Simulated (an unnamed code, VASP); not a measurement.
KF: VASP beside the unnamed code

```
CELL_PARAMETERS angstrom
0.00000 3.07248 2.93540
3.07248 0.00000 2.93540
3.07248 3.07248 0.00000
ATOMIC_POSITIONS crystal
K 0.00000 0.00000 0.00000
F 0.25000 0.25000 0.25000
```

Change from the starting cell: biaxial_xy strain +4.7%.

Alike in both runs: task single point; functional r2SCAN; k mesh 8 × 8 × 8; no spin polarisation.

|  | VASP | unnamed code |
| --- | --- | --- |
| version | VASP 6.6.1 | unnamed code |
| potentials or method | VASP PAW PBE potentials, release 64 (K_sv, F) | plane waves, PAW |
| plane-wave cutoff (eV) | 520 | 500 |
| occupations | gaussian, width 0.01 eV | fixed |
| valence electrons in the cell | 16 | 16 |

|  | VASP | unnamed code | unnamed code less VASP |
| --- | --- | --- | --- |
| gap on the k mesh at the Fermi level (eV) | 5.51 | 5.52 | +0.004 |
| pressure (GPa) | -1.8 | -1.7 | +0.05 |
| traceless stress, the component that is largest in VASP (GPa) | 0.11 | 0.12 | +0.005 |

VASP's potentials were made for PBE, not for r2SCAN.

How long it took:

|  | VASP | unnamed code |
| --- | --- | --- |
| wall time | not given | 8.3 s |
| run on | 1 core | 4 threads |
| processor | Intel Xeon Platinum 8488C (Sapphire Rapids) | not recorded |
| launch command | `mpirun -np 1 vasp_std > vasp.out` | `dft run input.yaml --threads 4 --pin off --max-ram 3686MiB --backend cpu --events-out ev --progress --plain --runs-dir out` |

Each run was timed once on a host shared with other jobs, which can slow it. A time includes anything else that the run computed. The unnamed code was a development build. These times show the scale of the cost.
